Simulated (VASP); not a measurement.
# BaZrO3 (Pm-3m) in VASP: single point with HSE06

Aim: the single point of BaZrO3 with HSE06.

Program: VASP 6.6.1. These are calculated values, not measurements. Logs are shortened: lines on timing, memory, paths and dates and some standing lists are left out, and cuts for length are marked.

### Step 1. The cell of the first run

The structure is cubic, space group Pm-3m (No. 221). Conventional cell: a = 4.191 Å, b = 4.191 Å, c = 4.191 Å, α = 90.00°, β = 90.00°, γ = 90.00°. Ba (site symmetry m-3m) has 12 O at 2.96 Å and 8 Zr at 3.63 Å within 3.9 Å. Zr (site symmetry m-3m) has 6 O at 2.10 Å within 2.8 Å. O (site symmetry 4/mmm) has 2 Zr at 2.10 Å within 2.8 Å.

### Step 2. Single point, HSE06

POSCAR reads:

```
BaZrO3
1.0
    4.1913400000      0.0000000000      0.0000000000
    0.0000000000      4.1913400000      0.0000000000
    0.0000000000      0.0000000000      4.1913400000
Ba Zr O
1 1 3
Direct
    0.0000000000      0.0000000000      0.0000000000
    0.5000000000      0.5000000000      0.5000000000
    0.0000000000      0.5000000000      0.5000000000
    0.5000000000      0.0000000000      0.5000000000
    0.5000000000      0.5000000000      0.0000000000
```

INCAR.step1 reads:

```
SYSTEM = BaZrO3
ALGO     = Normal         ! electronic algorithm
EDIFF    = 1E-5           ! SCF threshold, eV
ENCUT    = 520            ! plane-wave cutoff, eV
GGA      = PE             ! functional
GGA_COMPAT= .FALSE.      
ISIF     = 2              ! what is computed and relaxed
ISMEAR   = 0              ! smearing method
LASPH    = .TRUE.         ! aspherical terms in the spheres
LCHARG   = .FALSE.        ! write CHGCAR
LREAL    = .FALSE.        ! projectors in reciprocal space
LWAVE    = .TRUE.         ! write WAVECAR
NBANDS   = 28             ! bands
NELM     = 120            ! most SCF steps
PREC     = Accurate       ! precision mode
SIGMA    = 0.01           ! smearing width, eV
```

INCAR.step2 reads:

```
SYSTEM = BaZrO3
ALGO     = Normal         ! electronic algorithm
EDIFF    = 1E-6           ! SCF threshold, eV
ENCUT    = 520            ! plane-wave cutoff, eV
GGA      = PE             ! functional
GGA_COMPAT= .FALSE.      
HFSCREEN = 0.2079         ! screening, 1/A
ISIF     = 2              ! what is computed and relaxed
ISMEAR   = 0              ! smearing method
ISTART   = 1            
LASPH    = .TRUE.         ! aspherical terms in the spheres
LCHARG   = .FALSE.        ! write CHGCAR
LHFCALC  = .TRUE.         ! exact exchange
LREAL    = .FALSE.        ! projectors in reciprocal space
LWAVE    = .FALSE.        ! write WAVECAR
NBANDS   = 28             ! bands
NELM     = 120            ! most SCF steps
PREC     = Accurate       ! precision mode
PRECFOCK = Normal       
SIGMA    = 0.01           ! smearing width, eV
```

KPOINTS reads:

```
k-points
0
G
  4 4 4
  0 0 0
```

Potentials or basis: VASP PAW PBE potentials, release 64 (Ba_sv, Zr_sv, O).

Launch:

```sh
$ cat potpaw_PBE.64/Ba_sv/POTCAR potpaw_PBE.64/Zr_sv/POTCAR potpaw_PBE.64/O/POTCAR > POTCAR
$ cp INCAR.step1 INCAR
$ mpirun -np 1 vasp_std > vasp.out
$ cp INCAR.step2 INCAR
$ mpirun -np 1 vasp_std > vasp.out
```

OUTCAR:

```text
SYSTEM = BaZrO3
   EDIFF = 1E-6
   ENCUT = 520
   GGA = PE
   HFSCREEN = 0.2079
   ISIF = 2
   ISMEAR = 0
   ISTART = 1
   LASPH = .TRUE.
   LHFCALC = .TRUE.
   LREAL = .FALSE.
   NELM = 120
   PREC = Accurate
   PRECFOCK = Normal

 ion  position               nearest neighbor table
   1  0.000  0.000  0.000-   3 2.96   4 2.96   5 2.96   3 2.96   4 2.96   3 2.96   5 2.96   3 2.96
                             4 2.96   5 2.96   4 2.96   5 2.96   2 3.63   2 3.63   2 3.63   2 3.63
   2  0.500  0.500  0.500-   3 2.10   4 2.10   5 2.10   5 2.10   4 2.10   3 2.10   1 3.63   1 3.63
                             1 3.63   1 3.63   1 3.63   1 3.63   1 3.63   1 3.63
   3  0.000  0.500  0.500-   2 2.10   2 2.10   1 2.96   1 2.96   1 2.96   1 2.96
   4  0.500  0.000  0.500-   2 2.10   2 2.10   1 2.96   1 2.96   1 2.96   1 2.96
   5  0.500  0.500  0.000-   2 2.10   2 2.10   1 2.96   1 2.96   1 2.96   1 2.96

  LATTYP: Found a simple cubic cell.
 ALAT       =     4.1913400000

  Lattice vectors:

 A1 = (   4.1913400000,   0.0000000000,   0.0000000000)
 A2 = (   0.0000000000,   4.1913400000,   0.0000000000)
 A3 = (   0.0000000000,   0.0000000000,   4.1913400000)

Analysis of symmetry for initial positions (statically):
=====================================================================
 Subroutine PRICEL returns:
 Original cell was already a primitive cell.

 Routine SETGRP: Setting up the symmetry group for a
 simple cubic supercell.

 Subroutine GETGRP returns: Found 48 space group operations
 (whereof 48 operations were pure point group operations)
 out of a pool of 48 trial point group operations.

The static configuration has the point symmetry O_h .

Analysis of symmetry for dynamics (positions and initial velocities):
=====================================================================
 Subroutine PRICEL returns:
 Original cell was already a primitive cell.

 Routine SETGRP: Setting up the symmetry group for a
 simple cubic supercell.

 Subroutine GETGRP returns: Found 48 space group operations
 (whereof 48 operations were pure point group operations)
 out of a pool of 48 trial point group operations.

The dynamic configuration has the point symmetry O_h .

 Subroutine INISYM returns: Found 48 space group operations
 (whereof 48 operations are pure point group operations),
 and found     1 'primitive' translations
[... 92 lines left out ...]
   ISIF   =      2    stress and relaxation
   ISYM   =      3    0-nonsym 1-usesym 2-fastsym
   POTIM  = 0.5000    time-step for ionic-motion
   TEBEG  =    0.0;   TEEND  =   0.0 temperature during run
   PSTRESS=    0.0 pullay stress
   NELECT =      40.0000    total number of electrons
   NUPDOWN=      -1.0000    fix difference up-down
   EMIN   =  10.00;   EMAX   =-10.00  energy-range for DOS
   EFERMI =   0.00;   METHOD = LEGACY
   ISMEAR =     0;   SIGMA  =   0.01  broadening in eV -4-tet -1-fermi 0-gaus
   EFERMI_NEDOS =   21; number of points for ismear=-14 and -15
   IALGO  =     38    algorithm
   IMIX   =      1    mixing-type and parameters
     AMIX     =   0.40;   BMIX     =  1.00
     AMIX_MAG =   1.60;   BMIX_MAG =  1.00
  volume/ion in A,a.u.               =      14.73        99.38
  Fermi-wavevector in a.u.,A,eV,Ry     =   1.335802  2.524299 24.277770  1.784366
  Thomas-Fermi vector in A             =   2.464478
   LORBIT       =      0    0 simple, 1 ext, 2 COOP (PROOUT), +10 PAW based schemes
   GGA     = PE    functional components
   LHFCALC =     T    Hartree Fock is set to
   PRECFOCK=normal    Normal, Fast or Accurate (Low or Medium for compatibility)
   ENCUT4O =  -1.0   cutoff for four orbital integrals eV
   NKREDX  =     1    reduce k-point grid by
   NKREDY  =     1    reduce k-point grid by
   NKREDZ  =     1    reduce k-point grid by
   AEXX    =    0.2500 exact exchange contribution
   HFSCREEN=    0.2079 screening length (either q_TF or 0.3 A-1)
   HFSCREENC=   0.2079 screening length for correlation (either q_TF or 0.3 A-1)
   ENCUTFOCK=  -1.0 apply spherical cutoff to Coloumb kernel
   IVDW    =     0    specifies the selected vdW correction
   LEPSILON=     F    determine dielectric tensor
   LRPA    =     F    only Hartree local field effects (RPA)
 non-spin polarized calculation
 Gauss-broadening in eV      SIGMA  =   0.01
  energy-cutoff  :      520.00
  volume of cell :       73.63
 maximum number of plane-waves:      2000
 NGX is ok and might be reduce to    32
  NGX = 24; NGY = 24; NGZ = 24

 number of electron      40.0000000 magnetization

 Free energy of the ion-electron system (eV)
  ---------------------------------------------------
  ext. energy  EPLUGINS =         0.00000000
  ---------------------------------------------------
  free energy    TOTEN  =       -49.80972832 eV

  energy without entropy =      -49.80972832  energy(sigma->0) =      -49.80972832

 E-fermi :   2.9322     XC(G=0):  -8.8649

 val. band max:        2.7528781887   @ k =   0.5000   0.5000   0.5000
 cond. band min:       7.4203823342   @ k =   0.0000   0.0000   0.0000
 fundamental gap:      4.6675041454
 Fermi energy:         2.9322232921

 k-point     1 :       0.0000    0.0000    0.0000
  band No.  band energies     occupation
      1     -47.1395      2.00000
      2     -23.9250      2.00000
      3     -23.9250      2.00000
      4     -23.9250      2.00000
      5     -23.9247      2.00000
      6     -15.2141      2.00000
[... 299 lines left out ...]
     27      13.6574      0.00000
     28      13.6574      0.00000

------------------------ aborting loop because EDIFF is reached ----------------------------------------

  FORCE on cell =-STRESS in cart. coord.  units (eV):
  Direction    XX          YY          ZZ          XY          YZ          ZX
  --------------------------------------------------------------------------------------
  -------------------------------------------------------------------------------------
  Total        0.5251172      0.5251172      0.5251172      0.0000000      0.0000000     -0.0000000
  in kB       11.4263673     11.4263673     11.4263673      0.0000000      0.0000000     -0.0000000
  external PRESSURE =      11.4263673 kB  Pullay stress =       0.0000000 kB

 VOLUME and BASIS-vectors are now :
 -----------------------------------------------------------------------------
  energy-cutoff  :      520.00
  volume of cell :       73.63
      direct lattice vectors                 reciprocal lattice vectors
     4.191340000  0.000000000  0.000000000     0.238587182  0.000000000  0.000000000
     0.000000000  4.191340000  0.000000000     0.000000000  0.238587182  0.000000000
     0.000000000  0.000000000  4.191340000     0.000000000  0.000000000  0.238587182

 POSITION                                       TOTAL-FORCE (eV/Angst)
 -----------------------------------------------------------------------------------
      0.00000      0.00000      0.00000         0.000000      0.000000      0.000000
      2.09567      2.09567      2.09567         0.000000      0.000000      0.000000
      0.00000      2.09567      2.09567         0.000000      0.000000      0.000000
      2.09567      0.00000      2.09567         0.000000      0.000000      0.000000
      2.09567      2.09567      0.00000         0.000000      0.000000      0.000000
 -----------------------------------------------------------------------------------
    total drift:                               -0.000000     -0.000001     -0.000001

  FREE ENERGIE OF THE ION-ELECTRON SYSTEM (eV)
  ---------------------------------------------------
  free  energy   TOTEN  =       -49.8097283174 eV

  energy  without entropy=      -49.8097283174  energy(sigma->0) =      -49.80972832
```

OSZICAR.step1:

```text
N       E                     dE             d eps       ncg     rms          rms(c)
DAV:   1     0.300857025550E+03    0.30086E+03   -0.22063E+04   560   0.141E+03
DAV:   2    -0.296088733873E+02   -0.33047E+03   -0.31961E+03   700   0.349E+02
DAV:   3    -0.487668615361E+02   -0.19158E+02   -0.19082E+02   880   0.788E+01
DAV:   4    -0.492470934078E+02   -0.48023E+00   -0.47961E+00   764   0.102E+01
DAV:   5    -0.492577057216E+02   -0.10612E-01   -0.10611E-01   784   0.116E+00    0.289E+01
DAV:   6    -0.417620159263E+02    0.74957E+01   -0.38963E+01   664   0.382E+01    0.127E+01
DAV:   7    -0.416903153621E+02    0.71701E-01   -0.27430E+00   800   0.895E+00    0.774E+00
DAV:   8    -0.416791200108E+02    0.11195E-01   -0.34176E-01   636   0.414E+00    0.693E-01
DAV:   9    -0.416747732550E+02    0.43468E-02   -0.63068E-02   724   0.135E+00    0.492E-01
DAV:  10    -0.416763911934E+02   -0.16179E-02   -0.15794E-02   744   0.101E+00    0.231E-01
DAV:  11    -0.416760013178E+02    0.38988E-03   -0.19401E-03   692   0.344E-01    0.401E-02
DAV:  12    -0.416760618967E+02   -0.60579E-04   -0.18118E-04   648   0.911E-02    0.463E-02
DAV:  13    -0.416760575150E+02    0.43817E-05   -0.28527E-05   636   0.367E-02
   1 F= -.41676058E+02 E0= -.41676058E+02  d E =-.464306E-55
```

Wall time 50 min (1 thread of Intel Xeon 8259CL, shared host); peak memory 0.32 GiB.

Results:

| Property | Result |
| --- | --- |
| Free energy | -49.8097 eV |
| Pressure | 1.1 GPa |
| Band gap on the k mesh | 4.67 eV (least direct gap 4.96 eV) |

Caveat: the PAW data sets were made with another functional, which shifts forces and pressure a little; spin-orbit coupling is left out, which moves the levels of the heavy elements. A k mesh can miss the band edges.
